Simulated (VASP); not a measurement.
Wanted: the native input for a VASP 6.6.1 run.

* Task: single point
* Functional: PBE
* Potentials or basis: VASP PAW PBE potentials, release 64 (Cr_pv, Fe)
* Cutoff: 600 eV
* k mesh: 10 × 10 × 10
* Occupations: fermi-dirac, width 0.1 eV
* Spin: no spin polarisation
* Dipole correction: no
* Further INCAR settings: ALGO = Normal; EDIFF = 1e-06; NBANDS = 41

The structure of Cr2Fe lies in POSCAR:

```
Cr2Fe
1.0
    0.0000000000      0.0000000000      4.4292870000
    2.7182750000     -2.7182750000      2.2146440000
    2.7182750000      2.7182750000     -2.2146440000
Cr Fe
4 2
Direct
    0.6600000000      0.5000000000      0.8200000000
    0.1600000000      0.1800000000      0.5000000000
    0.3400000000      0.5000000000      0.1800000000
    0.8400000000      0.8200000000      0.5000000000
    0.2500000000      0.0000000000      0.0000000000
    0.7500000000      0.0000000000      0.0000000000
```

These files were run (other wordings do the same):

INCAR

```
PREC     = Accurate       # precision mode
ENCUT    = 600            # plane-wave cutoff, eV
EDIFF    = 1E-6           # SCF threshold, eV
ISMEAR   = -1             # smearing method
SIGMA    = 0.1            # smearing width, eV
LREAL    = False          # projectors in reciprocal space
LASPH    = True           # aspherical terms in the spheres
NELM     = 120            # most SCF steps
ALGO     = Normal         # electronic algorithm
ISIF     = 2              # what is computed and relaxed
LWAVE    = False          # write WAVECAR
LCHARG   = False          # write CHGCAR
GGA      = PE             # functional
NBANDS   = 41             # bands
GGA_COMPAT= False
```

KPOINTS

```
regular mesh
0
Gamma
  10 10 10
```

Potentials or basis: VASP PAW PBE potentials, release 64 (Cr_pv, Fe).

Run with:

```sh
$ cat potpaw_PBE.64/Cr_pv/POTCAR potpaw_PBE.64/Fe/POTCAR > POTCAR
$ mpirun -np 1 vasp_std > vasp.out
```

Results of the run:

```
Pressure               : 18.9 GPa
Largest force          : 0.948 eV/Å
Band gap on the k mesh : zero (band 32 reaches 10.32 eV, above the bottom of band 33 at 9.63 eV)
```

Caveat: the run has no spin polarisation.

Run time: 12 min on 1 thread of Intel Xeon 8259CL, on a shared host, peak memory 0.4 GiB.
